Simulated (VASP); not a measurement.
# Ni (Fm-3m) in VASP: notebook

Ni is run at these levels: PBE; tasks: single point.

Everything below comes from runs of VASP 6.6.1. Logs are shortened: lines on timing, memory, paths and dates and some standing lists are left out, and cuts for length are marked.

### 1 The cell of the first run

Symmetry: Fm-3m, No. 225, cubic system. Conventional cell: a = 3.561 Å, b = 3.561 Å, c = 3.561 Å, α = 90.00°, β = 90.00°, γ = 90.00°. Within 3.3 Å of Ni (site symmetry m-3m) lie 12 Ni at 2.52 Å.

### 2 Single point, PBE (volume scaled by 1.04)

INCAR

```
ALGO = Normal
EDIFF = 1E-6
ENCUT = 520
GGA = PE
ISIF = 2
ISMEAR = -1
LASPH = True
LCHARG = False
LREAL = False
LWAVE = False
NBANDS = 11
NELM = 80
PREC = Accurate
SIGMA = 0.1
```

KPOINTS

```
k-points
0
Gamma
  25 25 25
```

POSCAR

```
Ni
1.0
    0.0000000000      1.7803709779      1.7803709779
    1.7803709779      0.0000000000      1.7803709779
    1.7803709779      1.7803709779      0.0000000000
Ni
1
Direct
    0.0000000000      0.0000000000      0.0000000000
```

Potentials or basis: VASP PAW PBE potentials, release 64 (Ni).

The run is started by

```
cat potpaw_PBE.64/Ni/POTCAR > POTCAR
mpirun -np 1 vasp_std > vasp.out
```

OUTCAR:

```text
EDIFF = 1E-6
   ENCUT = 520
   GGA = PE
   ISIF = 2
   ISMEAR = -1
   LASPH = True
   LREAL = False
   NELM = 80
   PREC = Accurate

 ion  position               nearest neighbor table
   1  0.000  0.000  0.000-

  LATTYP: Found a face centered cubic cell.
 ALAT       =     3.5607419558

  Lattice vectors:

 A1 = (   0.0000000000,   1.7803709779,   1.7803709779)
 A2 = (   1.7803709779,   0.0000000000,   1.7803709779)
 A3 = (   1.7803709779,   1.7803709779,   0.0000000000)

Analysis of symmetry for initial positions (statically):
=====================================================================
 Subroutine PRICEL returns:
 Original cell was already a primitive cell.

 Routine SETGRP: Setting up the symmetry group for a
 face centered cubic supercell.

 Subroutine GETGRP returns: Found 48 space group operations
 (whereof 48 operations were pure point group operations)
 out of a pool of 48 trial point group operations.

The static configuration has the point symmetry O_h .

Analysis of symmetry for dynamics (positions and initial velocities):
=====================================================================
 Subroutine PRICEL returns:
 Original cell was already a primitive cell.

 Routine SETGRP: Setting up the symmetry group for a
 face centered cubic supercell.

 Subroutine GETGRP returns: Found 48 space group operations
 (whereof 48 operations were pure point group operations)
 out of a pool of 48 trial point group operations.

The dynamic configuration has the point symmetry O_h .

 Subroutine INISYM returns: Found 48 space group operations
 (whereof 48 operations are pure point group operations),
 and found     1 'primitive' translations

----------------------------------------------------------------------------------------

                                     Primitive cell

  volume of cell :      11.2866

  direct lattice vectors                    reciprocal lattice vectors
     0.000000000  1.780370978  1.780370978    -0.280840345  0.280840345  0.280840345
     1.780370978  0.000000000  1.780370978     0.280840345 -0.280840345  0.280840345
     1.780370978  1.780370978  0.000000000     0.280840345  0.280840345 -0.280840345

  length of vectors
     2.517824783  2.517824783  2.517824783     0.486429747  0.486429747  0.486429747

  position of ions in fractional coordinates (direct lattice)
     0.000000000  0.000000000  0.000000000

  ion indices of the primitive-cell ions
   primitive index   ion index
                 1           1

----------------------------------------------------------------------------------------

 KPOINTS: k-points

Automatic generation of k-mesh.
 Grid dimensions read from file:
 generate k-points for:   25   25   25

 Generating k-lattice:

  Cartesian coordinates                     Fractional coordinates (reciprocal lattice)
    -0.011233614  0.011233614  0.011233614     0.040000000  0.000000000  0.000000000
     0.011233614 -0.011233614  0.011233614     0.000000000  0.040000000  0.000000000
     0.011233614  0.011233614 -0.011233614     0.000000000  0.000000000  0.040000000

  Length of vectors
     0.019457190  0.019457190  0.019457190

  Shift w.r.t. Gamma in fractional coordinates (k-lattice)
     0.000000000  0.000000000  0.000000000

 Subroutine IBZKPT returns following result:
 ===========================================

 Found    455 irreducible k-points:

 Following reciprocal coordinates:
            Coordinates               Weight
  0.000000  0.000000  0.000000      1.000000
  0.040000  0.000000  0.000000      8.000000
  0.080000  0.000000  0.000000      8.000000
  0.120000  0.000000  0.000000      8.000000
  0.160000  0.000000  0.000000      8.000000
  0.200000  0.000000  0.000000      8.000000
[... 16 lines left out ...]
  0.400000  0.040000  0.000000     24.000000
  0.440000  0.040000  0.000000     24.000000
 [... further k-points ...]
   k-points           NKPTS =    455   k-points in BZ     NKDIM =    455   number of bands    NBANDS=     11
   number of dos      NEDOS =    301   number of ions     NIONS =      1
   total plane-waves  NPLWV =   8000
   dimension x,y,z NGX =    20 NGY =   20 NGZ =   20
   dimension x,y,z NGXF=    40 NGYF=   40 NGZF=   40
   ions per type =               1
   NGX,Y,Z   is equivalent  to a cutoff of  13.21, 13.21, 13.21 a.u.
   NGXF,Y,Z  is equivalent  to a cutoff of  26.41, 26.41, 26.41 a.u.
 SYSTEM =  unknown system
   PREC   = accura    normal or accurate (medium, high low for compatibility)
   ISTART =      0    job   : 0-new  1-cont  2-samecut
   ICHARG =      2    charge: 1-file 2-atom 10-const
   ISPIN  =      1    spin polarized calculation?
   LNONCOLLINEAR =      F non collinear calculations
   LSORBIT =      F    spin-orbit coupling
   LASPH  =      T    aspherical Exc in radial PAW
   ENCUT  =  520.0 eV  38.22 Ry    6.18 a.u.   4.68  4.68  4.68*2*pi/ulx,y,z
   NELM   =     80;   NELMIN=  2; NELMDL= -5     # of ELM steps
   EDIFF  = 0.1E-05   stopping-criterion for ELM
   LREAL  =      F    real-space projection
   EDIFFG = 0.1E-04   stopping-criterion for IOM
   NSW    =      0    number of steps for IOM
   IBRION =     -1    ionic relax: 0-MD 1-quasi-New 2-CG
   NFREE  =      0    steps in history (QN), initial steepest desc. (CG)
   ISIF   =      2    stress and relaxation
   ISYM   =      2    0-nonsym 1-usesym 2-fastsym
   POTIM  = 0.5000    time-step for ionic-motion
   TEBEG  =    0.0;   TEEND  =   0.0 temperature during run
   PSTRESS=    0.0 pullay stress
   NELECT =      10.0000    total number of electrons
   NUPDOWN=      -1.0000    fix difference up-down
   EMIN   =  10.00;   EMAX   =-10.00  energy-range for DOS
   EFERMI =   0.00;   METHOD = LEGACY
   ISMEAR =    -1;   SIGMA  =   0.10  broadening in eV -4-tet -1-fermi 0-gaus
   EFERMI_NEDOS =   21; number of points for ismear=-14 and -15
   IALGO  =     38    algorithm
   IMIX   =      4    mixing-type and parameters
     AMIX     =   0.40;   BMIX     =  1.00
     AMIX_MAG =   1.60;   BMIX_MAG =  1.00
  volume/ion in A,a.u.               =      11.29        76.17
  Fermi-wavevector in a.u.,A,eV,Ry     =   1.572368  2.971346 33.638263  2.472343
  Thomas-Fermi vector in A             =   2.673813
   LORBIT       =      0    0 simple, 1 ext, 2 COOP (PROOUT), +10 PAW based schemes
   GGA     = PE    functional components
   LHFCALC =     F    Hartree Fock is set to
   AEXX    =    0.0000 exact exchange contribution
   IVDW    =     0    specifies the selected vdW correction
   LEPSILON=     F    determine dielectric tensor
   LRPA    =     F    only Hartree local field effects (RPA)
 non-spin polarized calculation
  energy-cutoff  :      520.00
  volume of cell :       11.29
 maximum number of plane-waves:       319
   NGX =  9   NGY =  9   NGZ =  9

 number of electron      10.0000004 magnetization

 Free energy of the ion-electron system (eV)
  ---------------------------------------------------
  ext. energy  EPLUGINS =         0.00000000
  ---------------------------------------------------
  free energy    TOTEN  =        -5.45571831 eV

  energy without entropy =       -5.36528895  energy(sigma->0) =       -5.41050363

 E-fermi :   8.6995     XC(G=0): -13.0388

 val. band max:        8.6987135394   @ k =   0.4800   0.2000   0.0000
 cond. band min:       8.7030543558   @ k =  -0.4800   0.2800   0.0000
 fundamental gap:      0.0043408164
 Fermi energy:         8.6994729263

 k-point     1 :       0.0000    0.0000    0.0000
  band No.  band energies     occupation
      1       0.0909      2.00000
      2       6.9247      2.00000
      3       6.9247      2.00000
      4       6.9247      2.00000
      5       7.9597      1.99877
      6       7.9597      1.99877
      7      32.1935      0.00000
      8      35.8453      0.00000
      9      35.8453      0.00000
     10      35.8453      0.00000
     11      38.7353      0.00000

 k-point     2 :       0.0400    0.0000    0.0000
  band No.  band energies     occupation
      1       0.1520      2.00000
      2       6.9083      2.00000
      3       6.9385      2.00000
      4       6.9385      2.00000
      5       7.9537      1.99885
      6       7.9537      1.99885
      7      32.0176      0.00000
      8      34.8690      0.00000
      9      35.6825      0.00000
     10      35.6825      0.00000
     11      38.9719      0.00000

 k-point     3 :       0.0800    0.0000    0.0000
  band No.  band energies     occupation
      1       0.3341      2.00000
      2       6.8613      2.00000
      3       6.9772      2.00000
      4       6.9772      2.00000
      5       7.9383      1.99901
      6       7.9383      1.99901
      7      31.1780      0.00000
      8      33.6813      0.00000
      9      35.3084      0.00000
     10      35.3084      0.00000
     11      39.5479      0.00000

 k-point     4 :       0.1200    0.0000    0.0000
  band No.  band energies     occupation
      1       0.6334      2.00000
      2       6.7905      2.00000
      3       7.0320      2.00000
      4       7.0320      2.00000
      5       7.9220      1.99916
      6       7.9220      1.99916
      7      29.4890      0.00000
      8      33.1860      0.00000
      9      34.8771      0.00000
     10      34.8772      0.00000
     11      39.9206      0.00000
[... 239 lines left out ...]
 k-point    22 :       0.3600    0.0400    0.0000
  band No.  band energies     occupation
      1       3.7524      2.00000
      2       6.8314      2.00000
      3       6.9818      2.00000
      4       7.0313      2.00000
      5       8.3693      1.92895
      6       8.4361      1.86602
      7      18.6377      0.00000
      8      31.0734      0.00000
      9      31.9684      0.00000
     10      34.0557      0.00000
     11      36.6216      0.00000

 k-point    23 :       0.4000    0.0400    0.0000
  band No.  band energies     occupation
      1       4.1444      2.00000
      2       6.9225      2.00000
      3       6.9805      2.00000
      4       7.2293      2.00000
      5       8.5433      1.65332
      6       8.5644      1.58858
      7      17.0584      0.00000
      8      30.8074      0.00000
      9      31.9544      0.00000
     10      33.4863      0.00000
     11      36.4350      0.00000

 k-point    24 :       0.4400    0.0400    0.0000
  band No.  band energies     occupation
      1       4.3712      2.00000
      2       6.8816      2.00000
      3       6.9389      2.00000
      4       7.7023      1.99991
      5       8.6203      1.37621
      6       8.7990      0.53991
      7      15.7181      0.00000
      8      30.5969      0.00000
      9      32.0453      0.00000
     10      32.9837      0.00000
     11      36.3806      0.00000

 [... further k-points ...]
[... 5 lines left out ...]
  --------------------------------------------------------------------------------------
  -------------------------------------------------------------------------------------
  Total       -0.4898184     -0.4898184     -0.4898184      0.0000000      0.0000000     -0.0000000
  in kB      -69.5319054    -69.5319054    -69.5319054      0.0000000      0.0000000     -0.0000000
  external PRESSURE =     -69.5319054 kB  Pullay stress =       0.0000000 kB

 VOLUME and BASIS-vectors are now :
 -----------------------------------------------------------------------------
  energy-cutoff  :      520.00
  volume of cell :       11.29
      direct lattice vectors                 reciprocal lattice vectors
     0.000000000  1.780370978  1.780370978    -0.280840345  0.280840345  0.280840345
     1.780370978  0.000000000  1.780370978     0.280840345 -0.280840345  0.280840345
     1.780370978  1.780370978  0.000000000     0.280840345  0.280840345 -0.280840345

 POSITION                                       TOTAL-FORCE (eV/Angst)
 -----------------------------------------------------------------------------------
      0.00000      0.00000      0.00000         0.000000      0.000000      0.000000
 -----------------------------------------------------------------------------------
    total drift:                                0.000000      0.000000      0.000000

  FREE ENERGIE OF THE ION-ELECTRON SYSTEM (eV)
  ---------------------------------------------------
  free  energy   TOTEN  =        -5.4557183085 eV

  energy  without entropy=       -5.3652889474  energy(sigma->0) =       -5.41050363
```

Wall time 20 s (1 thread of Intel Xeon 6975P-C (Granite Rapids), shared host); peak memory 0.17 GiB.

Results:

```
Free energy            : -5.4557 eV
Pressure               : -7.0 GPa
Band gap on the k mesh : zero (band 5 reaches 8.83 eV, above the bottom of band 6 at 7.92 eV)
```

Caveat: the run has no spin polarisation. Spin polarisation is off, so any magnetic state and its effect on volume and gap are missing.

### 3 Single point, PBE (volume scaled by 1.08)

INCAR

```
SYSTEM = Ni
PREC = Accurate
ENCUT = 520
EDIFF = 1E-7
ISMEAR = -1
SIGMA = 0.1
LREAL = .False.
LASPH = .True.
NELM = 80
ALGO = Normal
ISIF = 2
LWAVE = .False.
LCHARG = .True.
GGA = PE
LELF = .True.
LVHAR = .True.
NBANDS = 11
```

KPOINTS

```
Automatic mesh
0
Gamma
  25 25 25
  0 0 0
```

POSCAR

```
Ni
1.0
    0.0000000000      1.8029097120      1.8029097120
    1.8029097120      0.0000000000      1.8029097120
    1.8029097120      1.8029097120      0.0000000000
Ni
1
Direct
    0.0000000000      0.0000000000      0.0000000000
```

Potentials or basis: VASP PAW PBE potentials, release 64 (Ni).

The run is started by

```
cat potpaw_PBE.64/Ni/POTCAR > POTCAR
mpirun -np 1 vasp_std > vasp.out
```

Run time: 21 s. Hardware: 1 thread of Intel Xeon 6975P-C (Granite Rapids), shared host; peak memory 0.17 GiB.

It converged, with:

| Item | Value |
| --- | --- |
| Free energy | -5.4290 eV |
| Pressure | -12.5 GPa |
| Band gap on the k mesh | zero (band 5 reaches 8.31 eV, above the bottom of band 6 at 7.45 eV) |

Levels at points of the mesh, in eV from the Fermi level:
```
           k point  band 3  band 4  band 5  band 6  band 7  band 8
(0.00, 0.00, 0.00)   -1.68   -1.68   -0.70   -0.70   23.17   26.54
```

Caveat: the run has no spin polarisation.

### 4 Single point, PBE (volume scaled by 1.12)

INCAR

```
SYSTEM = Ni
  ALGO = Normal
  EDIFF = 1E-6
  ENCUT = 520
  GGA = PE
  ISIF = 2
  ISMEAR = -1
  LASPH = .True.
  LCHARG = .False.
  LREAL = .False.
  LWAVE = .False.
  NBANDS = 11
  NELM = 100
  PREC = Accurate
  SIGMA = 0.1
```

KPOINTS

```
k-points
0
Gamma
  25 25 25
  0 0 0
```

POSCAR

```
Ni
1.0
    0.0000000000      1.8248985829      1.8248985829
    1.8248985829      0.0000000000      1.8248985829
    1.8248985829      1.8248985829      0.0000000000
Ni
1
Direct
    0.0000000000      0.0000000000      0.0000000000
```

Potentials or basis: VASP PAW PBE potentials, release 64 (Ni).

The run is started by

```
cat potpaw_PBE.64/Ni/POTCAR > POTCAR
mpirun -np 1 vasp_std > vasp.out
```

OUTCAR:

```text
SYSTEM = Ni
   EDIFF = 1E-6
   ENCUT = 520
   GGA = PE
   ISIF = 2
   ISMEAR = -1
   LASPH = .True.
   LREAL = .False.
   NELM = 100
   PREC = Accurate

 ion  position               nearest neighbor table
   1  0.000  0.000  0.000-

  LATTYP: Found a face centered cubic cell.
 ALAT       =     3.6497971658

  Lattice vectors:

 A1 = (   0.0000000000,   1.8248985829,   1.8248985829)
 A2 = (   1.8248985829,   0.0000000000,   1.8248985829)
 A3 = (   1.8248985829,   1.8248985829,   0.0000000000)

Analysis of symmetry for initial positions (statically):
[... 508 lines left out ...]
      6       7.8310      0.51639
      7      14.2500      0.00000
      8      28.9915      0.00000
      9      29.9034      0.00000
     10      30.7572      0.00000
     11      34.2318      0.00000

 [... further k-points ...]
[... 5 lines left out ...]
  --------------------------------------------------------------------------------------
  -------------------------------------------------------------------------------------
  Total       -1.2779957     -1.2779957     -1.2779957      0.0000000      0.0000000     -0.0000000
  in kB     -168.4588300   -168.4588300   -168.4588300      0.0000000      0.0000000     -0.0000000
  external PRESSURE =    -168.4588300 kB  Pullay stress =       0.0000000 kB

 VOLUME and BASIS-vectors are now :
 -----------------------------------------------------------------------------
  energy-cutoff  :      520.00
  volume of cell :       12.15
      direct lattice vectors                 reciprocal lattice vectors
     0.000000000  1.824898583  1.824898583    -0.273987829  0.273987829  0.273987829
     1.824898583  0.000000000  1.824898583     0.273987829 -0.273987829  0.273987829
     1.824898583  1.824898583  0.000000000     0.273987829  0.273987829 -0.273987829

 POSITION                                       TOTAL-FORCE (eV/Angst)
 -----------------------------------------------------------------------------------
      0.00000      0.00000      0.00000        -0.000000      0.000000     -0.000000
 -----------------------------------------------------------------------------------
    total drift:                                0.000000      0.000000      0.000000

  FREE ENERGIE OF THE ION-ELECTRON SYSTEM (eV)
  ---------------------------------------------------
  free  energy   TOTEN  =        -5.3889617071 eV

  energy  without entropy=       -5.2933062126  energy(sigma->0) =       -5.34113396
```

OSZICAR:

```text
N       E                     dE             d eps       ncg     rms          rms(c)
DAV:   1     0.294832933492E+02    0.29483E+02   -0.49541E+03 10272   0.121E+03
DAV:   2    -0.542295006857E+01   -0.34906E+02   -0.33060E+02 10361   0.168E+02
DAV:   3    -0.640400257476E+01   -0.98105E+00   -0.97005E+00 11326   0.333E+01
DAV:   4    -0.641262268377E+01   -0.86201E-02   -0.86171E-02 11158   0.279E+00
DAV:   5    -0.641281878682E+01   -0.19610E-03   -0.19610E-03 11449   0.403E-01    0.894E+00
DAV:   6    -0.589333769353E+01    0.51948E+00   -0.18219E+01 11871   0.571E+01    0.698E+00
DAV:   7    -0.540365703575E+01    0.48968E+00   -0.38889E+00 11833   0.241E+01    0.132E+00
DAV:   8    -0.539090922220E+01    0.12748E-01   -0.19163E-02 13982   0.130E+00    0.425E-01
DAV:   9    -0.538894929865E+01    0.19599E-02   -0.35089E-03 15131   0.439E-01    0.805E-02
DAV:  10    -0.538896321617E+01   -0.13918E-04   -0.20264E-05 10388   0.496E-02    0.435E-02
DAV:  11    -0.538896176379E+01    0.14524E-05   -0.13247E-06 10025   0.168E-02    0.214E-03
DAV:  12    -0.538896170712E+01    0.56672E-07   -0.68173E-08  5506   0.219E-03
   1 F= -.53889617E+01 E0= -.53411340E+01  d E =-.956555E-01
```

stdout:

```text
POSCAR found type information on POSCAR Ni
 POSCAR found :  1 types and       1 ions
 scaLAPACK will be used
 LDA part: xc-table for (Slater+PW92), standard interpolation
 POSCAR, INCAR and KPOINTS ok, starting setup
 FFT: planning ... GRIDC
 FFT: planning ... GRID_SOFT
 FFT: planning ... GRID
 WAVECAR not read
 entering main loop
```

Run time: 21 s. Hardware: 1 thread of Intel Xeon 6975P-C (Granite Rapids), shared host; peak memory 0.17 GiB.

What came out:

| Quantity | Value |
| --- | --- |
| Free energy | -5.3890 eV |
| Pressure | -16.8 GPa |
| Band gap on the k mesh | zero (band 5 reaches 7.83 eV, above the bottom of band 6 at 7.02 eV) |

Levels at points of the mesh, in eV from the Fermi level:
| k point | band 3 | band 4 | band 5 | band 6 | band 7 | band 8 |
| --- | --- | --- | --- | --- | --- | --- |
| (0.00, 0.00, 0.00) | -1.60 | -1.60 | -0.67 | -0.67 | 22.86 | 25.95 |

Caveat: the run has no spin polarisation.

### 5 The runs side by side

```tsv
cell	gap on the mesh (eV)	pressure (GPa)
a = 2.518 Å, angles 60.0°, 1 atom	none	-7.0
a = 2.550 Å, angles 60.0°, 1 atom	none	-12.5
a = 2.581 Å, angles 60.0°, 1 atom	none	-16.8
```

Alike in all rows: task single point; level PBE; potentials or basis VASP PAW PBE potentials, release 64 (Ni); no spin polarisation; k mesh 25 × 25 × 25; cutoff (eV) 520; smearing fermi-dirac 0.1 eV.

Caveats: the run has no spin polarisation.

Total energies depend on the potentials used, so only differences within one code and one set of settings carry meaning.
